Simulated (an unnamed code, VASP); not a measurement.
## One calculation of K4H, two programs

Contents of INCAR:

```
SYSTEM = K4H
PREC = Accurate
ENCUT = 600
EDIFF = 1E-7
ISMEAR = 0
SIGMA = 0.1
LREAL = .False.
LASPH = .True.
NELM = 60
ALGO = Normal
ISIF = 3
LWAVE = .False.
LCHARG = .False.
GGA = PE
IBRION = 2
NSW = 100
EDIFFG = -0.01
```

File KPOINTS:

```
Automatic mesh
0
Gamma
  8 8 6
  0 0 0
```

The input POSCAR:

```
K4H
1.0
    5.5972980571      0.0000000000      0.0000000000
    0.0000000000      5.5972980571      0.0000000000
    0.0000000000      0.0000000000      7.9924317142
K H
4 1
Direct
    0.5000000000      0.0000000000      0.2305980602
    0.0000000000      0.5000000000      0.7694019398
    0.5000000000      0.0000000000      0.7694019398
    0.0000000000      0.5000000000      0.2305980602
    0.0000000000      0.0000000000      0.0000000000
```

Input for the unnamed code:

```yaml
crystal:
  lattice:
    - [5.5972980571, 0.0, 0.0]
    - [0.0, 5.5972980571, 0.0]
    - [0.0, 0.0, 7.9924317142]
  atoms:
    - { symbol: K, position: [0.5, 0.0, 0.2305980602] }
    - { symbol: K, position: [0.0, 0.5, 0.7694019398] }
    - { symbol: K, position: [0.5, 0.0, 0.7694019398] }
    - { symbol: K, position: [0.0, 0.5, 0.2305980602] }
    - { symbol: H, position: [0.0, 0.0, 0.0] }
basis:
  ecutwfc: 420
kpoints:
  mp_grid: { grid: [8, 8, 6] }
hamiltonian:
  xc: pbe
scf:
  occupations: { method: gaussian, width: 0.1 }
output:
  forces: true
  stress: true
  eigenvalues: true
relax:
  adjacent_minimum: "off"
  f_tol: 0.01
  max_steps: 80
  cell: { stress_tol: 0.05 }
```

Change from the starting cell: ordered vacancies on the anion sites of antifluorite (P4/mmm, No. 123).

Alike in both runs: task relaxation of cell and atoms; functional PBE; k mesh 8 × 8 × 6; occupations gaussian, width 0.1 eV; no spin polarisation.

|  | VASP | unnamed code |
| --- | --- | --- |
| version | VASP 6.6.1 | unnamed code |
| potentials or method | VASP PAW PBE potentials, release 64 (K_sv, H) | scalar-relativistic, plane waves, PAW |
| plane-wave cutoff (eV) | 600 | 420 |
| valence electrons in the cell | 37 | 37 |

|  | VASP | unnamed code | unnamed code less VASP |
| --- | --- | --- | --- |
| gap on the k mesh at the Fermi level, each at its own relaxed structure (eV) | none | none | - |
| relaxed volume (Å³/atom) | 50.08 | 50.08 | 0.000 |
| relaxed length of the cell vector where the two differ most in proportion (Å) | 7.992 | 7.992 | 0.0000 |

A gap of «none» marks a metal or a gap that the smearing closes.

Noted on VASP's run: the relaxation stopped at its first step, so nothing moved.

Time and hardware:

|  | unnamed code | VASP |
| --- | --- | --- |
| wall time | 64 s | not given |
| run on | 1 thread | 1 core |
| processor | Arm Neoverse N1 | Intel Xeon 8259CL |
| launch command | `dft run input.yaml --threads 1 --pin off --max-ram 2048MiB --backend cpu --events-out ev --progress --plain --runs-dir out` | `mpirun -np 1 vasp_std > vasp.out` |

Each run was timed once on a shared host, so it is rough. The unnamed code's time covers its whole relaxation, of 2 steps. The unnamed code was a development build.
